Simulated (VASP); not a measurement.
# Y (P6_3/mmc) in VASP: further runs, part 2 of 3

VASP 6.6.1. Earlier steps stand in the parts before.

### Step 3. Single point, PBE

This run uses another cell than the first one, of 27.70 Å³/atom.

Input file INCAR:

```
SYSTEM = Y
PREC = Accurate
ENCUT = 520
EDIFF = 1E-7
ISMEAR = 0
SIGMA = 0.1
LREAL = .False.
LASPH = .True.
NELM = 60
ALGO = Fast
ISIF = 2
LWAVE = .False.
LCHARG = .False.
GGA = PE
NBANDS = 30
```

Input file KPOINTS:

```
Automatic mesh
0
Gamma
  15 15 4
  0 0 0
```

Input file POSCAR:

```
Y
1.0
    3.4130057939      0.0000000000      0.0000000000
   -1.7065028969      2.9557497208      0.0000000000
    0.0000000000      0.0000000000     10.9852332837
Y
4
Direct
    0.0000000000      0.0000000000      0.0000000000
    0.3333333333      0.6666666667      0.2500000000
    0.0000000000      0.0000000000      0.5000000000
    0.6666666667      0.3333333333      0.7500000000
```

Potentials or basis: VASP PAW PBE potentials, release 64 (Y_sv).

Launch:

```bash
$ cat potpaw_PBE.64/Y_sv/POTCAR > POTCAR
$ mpirun -np 1 vasp_std > vasp.out
```

OUTCAR:

```text
SYSTEM = Y
   PREC = Accurate
   ENCUT = 520
   EDIFF = 1E-7
   ISMEAR = 0
   LREAL = .False.
   LASPH = .True.
   NELM = 60
   ISIF = 2
   GGA = PE

 ion  position               nearest neighbor table
   1  0.000  0.000  0.000-   2 3.38   4 3.38   2 3.38   4 3.38   4 3.38   2 3.38
   2  0.333  0.667  0.250-   1 3.38   3 3.38   1 3.38   3 3.38   1 3.38   3 3.38
   3  0.000  0.000  0.500-   2 3.38   4 3.38   2 3.38   4 3.38   4 3.38   2 3.38
   4  0.667  0.333  0.750-   1 3.38   3 3.38   1 3.38   3 3.38   1 3.38   3 3.38

  LATTYP: Found a hexagonal cell.
 ALAT       =     3.4130057939
 C/A-ratio  =     3.2186389204

  Lattice vectors:

 A1 = (   3.4130057939,   0.0000000000,   0.0000000000)
 A2 = (  -1.7065028969,   2.9557497208,   0.0000000000)
 A3 = (   0.0000000000,   0.0000000000,  10.9852332837)

Analysis of symmetry for initial positions (statically):
=====================================================================
 Subroutine PRICEL returns:
 Original cell was already a primitive cell.

 Routine SETGRP: Setting up the symmetry group for a
 hexagonal supercell.

 Subroutine GETGRP returns: Found 24 space group operations
 (whereof 12 operations were pure point group operations)
 out of a pool of 24 trial point group operations.

The static configuration has the point symmetry D_3d.
 The point group associated with its full space group is D_6h.

Analysis of symmetry for dynamics (positions and initial velocities):
=====================================================================
 Subroutine PRICEL returns:
 Original cell was already a primitive cell.

 Routine SETGRP: Setting up the symmetry group for a
 hexagonal supercell.

 Subroutine GETGRP returns: Found 24 space group operations
 (whereof 12 operations were pure point group operations)
 out of a pool of 24 trial point group operations.

The dynamic configuration has the point symmetry D_3d.
[... 123 lines left out ...]
     AMIX     =   0.40;   BMIX     =  1.00
     AMIX_MAG =   1.60;   BMIX_MAG =  1.00
  volume/ion in A,a.u.               =      27.70       186.96
  Fermi-wavevector in a.u.,A,eV,Ry     =   1.203246  2.273805 19.698525  1.447801
  Thomas-Fermi vector in A             =   2.339005
   LORBIT       =      0    0 simple, 1 ext, 2 COOP (PROOUT), +10 PAW based schemes
   GGA     = PE    functional components
   LHFCALC =     F    Hartree Fock is set to
   AEXX    =    0.0000 exact exchange contribution
   IVDW    =     0    specifies the selected vdW correction
   LEPSILON=     F    determine dielectric tensor
   LRPA    =     F    only Hartree local field effects (RPA)
 non-spin polarized calculation
 RMM-DIIS sequential band-by-band and
 Gauss-broadening in eV      SIGMA  =   0.10
  energy-cutoff  :      520.00
  volume of cell :      110.82
 maximum number of plane-waves:      3009
 NGX is ok and might be reduce to    28

 number of electron      44.0000001 magnetization

 Free energy of the ion-electron system (eV)
  ---------------------------------------------------
  ext. energy  EPLUGINS =         0.00000000
  ---------------------------------------------------
  free energy    TOTEN  =       -25.30662567 eV

  energy without entropy =      -25.28106688  energy(sigma->0) =      -25.29384628

 E-fermi :   3.9133     XC(G=0): -10.1038

 val. band max:        3.9048406706   @ k =   0.4000   0.1333   0.2500
 cond. band min:       3.9148431998   @ k =   0.2667   0.2000   0.5000
 fundamental gap:      0.0100025292
 Fermi energy:         3.9133191186

 k-point     1 :       0.0000    0.0000    0.0000
  band No.  band energies     occupation
      1     -38.4102      2.00000
      2     -38.3435      2.00000
      3     -38.3410      2.00000
      4     -38.2732      2.00000
      5     -18.9160      2.00000
      6     -18.4520      2.00000
[... 781 lines left out ...]
     29       6.3345      0.00000
     30       7.0054      0.00000

 [... further k-points ...]

------------------------ aborting loop because EDIFF is reached ----------------------------------------

  FORCE on cell =-STRESS in cart. coord.  units (eV):
  Direction    XX          YY          ZZ          XY          YZ          ZX
  --------------------------------------------------------------------------------------
  -------------------------------------------------------------------------------------
  Total        5.3880044      5.3880044      5.4000586      0.0000000      0.0000000     -0.0000000
  in kB       77.8976858     77.8976858     78.0719617      0.0000000      0.0000000     -0.0000000
  external PRESSURE =      77.9557778 kB  Pullay stress =       0.0000000 kB

 VOLUME and BASIS-vectors are now :
 -----------------------------------------------------------------------------
  energy-cutoff  :      520.00
  volume of cell :      110.82
      direct lattice vectors                 reciprocal lattice vectors
     3.413005794  0.000000000  0.000000000     0.292996866  0.169161819  0.000000000
    -1.706502897  2.955749721  0.000000000     0.000000000  0.338323638  0.000000000
     0.000000000  0.000000000 10.985233284     0.000000000  0.000000000  0.091031294

 POSITION                                       TOTAL-FORCE (eV/Angst)
 -----------------------------------------------------------------------------------
      0.00000      0.00000      0.00000        -0.000000      0.000000     -0.000000
     -0.00000      1.97050      2.74631        -0.000000      0.000000      0.000000
      0.00000      0.00000      5.49262        -0.000000      0.000000     -0.000000
      1.70650      0.98525      8.23892         0.000000     -0.000000     -0.000000
 -----------------------------------------------------------------------------------
    total drift:                                0.000000     -0.000000      0.000000

  FREE ENERGIE OF THE ION-ELECTRON SYSTEM (eV)
  ---------------------------------------------------
  free  energy   TOTEN  =       -25.3066256713 eV

  energy  without entropy=      -25.2810668808  energy(sigma->0) =      -25.29384628
```

OSZICAR:

```text
N       E                     dE             d eps       ncg     rms          rms(c)
DAV:   1     0.227384787141E+03    0.22738E+03   -0.22389E+04  4860   0.144E+03
DAV:   2    -0.288667754176E+01   -0.23027E+03   -0.22332E+03  5526   0.339E+02
DAV:   3    -0.245704941852E+02   -0.21684E+02   -0.20833E+02  8008   0.564E+01
[... 13 lines left out ...]
RMM:  17    -0.253066245173E+02   -0.11837E-05   -0.15509E-05  8017   0.128E-02    0.737E-03
RMM:  18    -0.253066253143E+02   -0.79702E-06   -0.63261E-06  7677   0.736E-03    0.178E-03
RMM:  19    -0.253066255172E+02   -0.20290E-06   -0.26504E-06  7064   0.445E-03    0.836E-04
RMM:  20    -0.253066256289E+02   -0.11162E-06   -0.98266E-07  5496   0.276E-03    0.103E-03
RMM:  21    -0.253066256713E+02   -0.42471E-07   -0.41125E-07  4444   0.199E-03
   1 F= -.25306626E+02 E0= -.25293846E+02  d E =-.255588E-01
```

It took 14 min on 1 thread of Intel Xeon Platinum 8375C at 2.90GHz (Ice Lake), shared host; peak memory 0.39 GiB.

What came out:

- Free energy: -25.3066 eV
- Pressure: 7.8 GPa
- Band gap on the k mesh: zero (bands 22 and 23 overlap by 1.55 eV)

Caveat: the cell stands under pressure.

### Step 4. Single point, PBE

This run uses another cell than the first one, of 30.33 Å³/atom.

Input file INCAR:

```
SYSTEM = Y
ALGO = Fast
EDIFF = 1E-6
ENCUT = 520
GGA = PE
ISIF = 2
ISMEAR = 0
LASPH = .True.
LCHARG = .False.
LREAL = .False.
LWAVE = .False.
NBANDS = 30
NELM = 100
PREC = Accurate
SIGMA = 0.1
```

Input file KPOINTS:

```
k-points
0
Gamma
  15 15 4
  0 0 0
```

Input file POSCAR:

```
Y
1.0
    3.5181162335      0.0000000000      0.0000000000
   -1.7590581167      3.0467780317      0.0000000000
    0.0000000000      0.0000000000     11.3182055880
Y
4
Direct
    0.0000000000      0.0000000000      0.0000000000
    0.3333333333      0.6666666667      0.2500000000
    0.0000000000      0.0000000000      0.5000000000
    0.6666666667      0.3333333333      0.7500000000
```

Potentials or basis: VASP PAW PBE potentials, release 64 (Y_sv).

Launch:

```bash
$ cat potpaw_PBE.64/Y_sv/POTCAR > POTCAR
$ mpirun -np 1 vasp_std > vasp.out
```

OUTCAR:

```text
SYSTEM = Y
   EDIFF = 1E-6
   ENCUT = 520
   GGA = PE
   ISIF = 2
   ISMEAR = 0
   LASPH = .True.
   LREAL = .False.
   NELM = 100
   PREC = Accurate

 ion  position               nearest neighbor table
   1  0.000  0.000  0.000-   2 3.48   4 3.48   2 3.48   4 3.48   4 3.48   2 3.48
   2  0.333  0.667  0.250-   1 3.48   3 3.48   1 3.48   3 3.48   1 3.48   3 3.48
   3  0.000  0.000  0.500-   2 3.48   4 3.48   2 3.48   4 3.48   4 3.48   2 3.48
   4  0.667  0.333  0.750-   1 3.48   3 3.48   1 3.48   3 3.48   1 3.48   3 3.48

  LATTYP: Found a hexagonal cell.
 ALAT       =     3.5181162335
 C/A-ratio  =     3.2171209923

  Lattice vectors:

 A1 = (   3.5181162335,   0.0000000000,   0.0000000000)
 A2 = (  -1.7590581167,   3.0467780317,   0.0000000000)
 A3 = (   0.0000000000,   0.0000000000,  11.3182055880)

Analysis of symmetry for initial positions (statically):
=====================================================================
 Subroutine PRICEL returns:
 Original cell was already a primitive cell.

 Routine SETGRP: Setting up the symmetry group for a
 hexagonal supercell.

 Subroutine GETGRP returns: Found 24 space group operations
 (whereof 12 operations were pure point group operations)
 out of a pool of 24 trial point group operations.

The static configuration has the point symmetry D_3d.
 The point group associated with its full space group is D_6h.

Analysis of symmetry for dynamics (positions and initial velocities):
=====================================================================
 Subroutine PRICEL returns:
 Original cell was already a primitive cell.

 Routine SETGRP: Setting up the symmetry group for a
 hexagonal supercell.

 Subroutine GETGRP returns: Found 24 space group operations
 (whereof 12 operations were pure point group operations)
 out of a pool of 24 trial point group operations.

The dynamic configuration has the point symmetry D_3d.
 The point group associated with its full space group is D_6h.

 Subroutine INISYM returns: Found 24 space group operations
 (whereof 12 operations are pure point group operations),
 and found     1 'primitive' translations

----------------------------------------------------------------------------------------

                                     Primitive cell

  volume of cell :     121.3189

  direct lattice vectors                    reciprocal lattice vectors
     3.518116233  0.000000000  0.000000000     0.284243025  0.164107787  0.000000000
    -1.759058117  3.046778032  0.000000000     0.000000000  0.328215574  0.000000000
     0.000000000  0.000000000 11.318205588     0.000000000  0.000000000  0.088353228

  length of vectors
     3.518116233  3.518116233 11.318205588     0.328215574  0.328215574  0.088353228

  position of ions in fractional coordinates (direct lattice)
     0.000000000  0.000000000  0.000000000
     0.333333333  0.666666667  0.250000000
     0.000000000  0.000000000  0.500000000
     0.666666667  0.333333333  0.750000000

  ion indices of the primitive-cell ions
   primitive index   ion index
                 1           1
                 2           2
                 3           3
                 4           4

[... 26 lines left out ...]
 Following reciprocal coordinates:
            Coordinates               Weight
  0.000000  0.000000  0.000000      1.000000
  0.066667  0.000000  0.000000      6.000000
  0.133333  0.000000  0.000000      6.000000
  0.200000  0.000000  0.000000      6.000000
  0.266667  0.000000  0.000000      6.000000
  0.333333  0.000000  0.000000      6.000000
[... 16 lines left out ...]
  0.333333  0.200000  0.000000     12.000000
  0.400000  0.200000  0.000000      6.000000
 [... further k-points ...]
   k-points           NKPTS =     81   k-points in BZ     NKDIM =     81   number of bands    NBANDS=     30
   number of dos      NEDOS =    301   number of ions     NIONS =      4
   total plane-waves  NPLWV =  65856
   dimension x,y,z NGX =    28 NGY =   28 NGZ =   84
   dimension x,y,z NGXF=    56 NGYF=   56 NGZF=  168
   ions per type =               4
   NGX,Y,Z   is equivalent  to a cutoff of  13.23, 13.23, 12.34 a.u.
   NGXF,Y,Z  is equivalent  to a cutoff of  26.46, 26.46, 24.68 a.u.
 SYSTEM =  Y
   PREC   = accura    normal or accurate (medium, high low for compatibility)
   ISTART =      0    job   : 0-new  1-cont  2-samecut
   ICHARG =      2    charge: 1-file 2-atom 10-const
   ISPIN  =      1    spin polarized calculation?
   LNONCOLLINEAR =      F non collinear calculations
   LSORBIT =      F    spin-orbit coupling
   LASPH  =      T    aspherical Exc in radial PAW
   ENCUT  =  520.0 eV  38.22 Ry    6.18 a.u.   6.54  6.54 21.04*2*pi/ulx,y,z
   NELM   =    100;   NELMIN=  2; NELMDL= -5     # of ELM steps
   EDIFF  = 0.1E-05   stopping-criterion for ELM
   LREAL  =      F    real-space projection
   EDIFFG = 0.1E-04   stopping-criterion for IOM
   NSW    =      0    number of steps for IOM
   IBRION =     -1    ionic relax: 0-MD 1-quasi-New 2-CG
   NFREE  =      0    steps in history (QN), initial steepest desc. (CG)
   ISIF   =      2    stress and relaxation
   ISYM   =      2    0-nonsym 1-usesym 2-fastsym
   POTIM  = 0.5000    time-step for ionic-motion
   TEBEG  =    0.0;   TEEND  =   0.0 temperature during run
   PSTRESS=    0.0 pullay stress
   NELECT =      44.0000    total number of electrons
   NUPDOWN=      -1.0000    fix difference up-down
   EMIN   =  10.00;   EMAX   =-10.00  energy-range for DOS
   EFERMI =   0.00;   METHOD = LEGACY
   ISMEAR =     0;   SIGMA  =   0.10  broadening in eV -4-tet -1-fermi 0-gaus
   EFERMI_NEDOS =   21; number of points for ismear=-14 and -15
   IALGO  =     68    algorithm
   IMIX   =      4    mixing-type and parameters
     AMIX     =   0.40;   BMIX     =  1.00
     AMIX_MAG =   1.60;   BMIX_MAG =  1.00
  volume/ion in A,a.u.               =      30.33       204.68
  Fermi-wavevector in a.u.,A,eV,Ry     =   1.167480  2.206218 18.544878  1.363010
  Thomas-Fermi vector in A             =   2.303980
   LORBIT       =      0    0 simple, 1 ext, 2 COOP (PROOUT), +10 PAW based schemes
   GGA     = PE    functional components
   LHFCALC =     F    Hartree Fock is set to
   AEXX    =    0.0000 exact exchange contribution
   IVDW    =     0    specifies the selected vdW correction
   LEPSILON=     F    determine dielectric tensor
   LRPA    =     F    only Hartree local field effects (RPA)
 non-spin polarized calculation
 RMM-DIIS sequential band-by-band and
 Gauss-broadening in eV      SIGMA  =   0.10
  energy-cutoff  :      520.00
  volume of cell :      121.32
 maximum number of plane-waves:      3318
 NGX is ok and might be reduce to    28

 number of electron      44.0000000 magnetization

 Free energy of the ion-electron system (eV)
  ---------------------------------------------------
  ext. energy  EPLUGINS =         0.00000000
  ---------------------------------------------------
  free energy    TOTEN  =       -25.61579766 eV

  energy without entropy =      -25.58507706  energy(sigma->0) =      -25.60043736

 E-fermi :   3.4363     XC(G=0):  -9.7361

 val. band max:        3.4314922240   @ k =   0.4000   0.0667   0.2500
 cond. band min:       3.4369764749   @ k =   0.4667   0.0000   0.2500
 fundamental gap:      0.0054842509
 Fermi energy:         3.4363360074

 k-point     1 :       0.0000    0.0000    0.0000
  band No.  band energies     occupation
      1     -39.0738      2.00000
      2     -39.0293      2.00000
      3     -39.0248      2.00000
      4     -38.9798      2.00000
      5     -19.4400      2.00000
      6     -19.0937      2.00000
[... 781 lines left out ...]
     29       5.6931      0.00000
     30       6.2836      0.00000

 [... further k-points ...]

------------------------ aborting loop because EDIFF is reached ----------------------------------------

  FORCE on cell =-STRESS in cart. coord.  units (eV):
  Direction    XX          YY          ZZ          XY          YZ          ZX
  --------------------------------------------------------------------------------------
  -------------------------------------------------------------------------------------
  Total        2.1051065      2.1051065      2.1319867      0.0000000     -0.0000000     -0.0000000
  in kB       27.8007221     27.8007221     28.1557106      0.0000000     -0.0000000     -0.0000000
  external PRESSURE =      27.9190516 kB  Pullay stress =       0.0000000 kB

 VOLUME and BASIS-vectors are now :
 -----------------------------------------------------------------------------
  energy-cutoff  :      520.00
  volume of cell :      121.32
      direct lattice vectors                 reciprocal lattice vectors
     3.518116233  0.000000000  0.000000000     0.284243025  0.164107787  0.000000000
    -1.759058117  3.046778032  0.000000000     0.000000000  0.328215574  0.000000000
     0.000000000  0.000000000 11.318205588     0.000000000  0.000000000  0.088353228

 POSITION                                       TOTAL-FORCE (eV/Angst)
 -----------------------------------------------------------------------------------
      0.00000      0.00000      0.00000         0.000000      0.000000     -0.000000
     -0.00000      2.03119      2.82955         0.000000     -0.000000     -0.000000
      0.00000      0.00000      5.65910         0.000000      0.000000     -0.000000
      1.75906      1.01559      8.48865        -0.000000      0.000000      0.000000
 -----------------------------------------------------------------------------------
    total drift:                                0.000000     -0.000000      0.000000

  FREE ENERGIE OF THE ION-ELECTRON SYSTEM (eV)
  ---------------------------------------------------
  free  energy   TOTEN  =       -25.6157976579 eV

  energy  without entropy=      -25.5850770620  energy(sigma->0) =      -25.60043736
```

Wall time 19 min (1 thread of Intel Xeon Platinum 8375C at 2.90GHz (Ice Lake), shared host); peak memory 0.4 GiB.

What came out:

| Property | Result |
| --- | --- |
| Free energy | -25.6158 eV |
| Pressure | 2.8 GPa |
| Band gap on the k mesh | zero (bands 22 and 23 overlap by 1.28 eV) |

[end of part 2 of 3]

The gap in the log of VASP goes by the Fermi energy; the results here count the filled bands.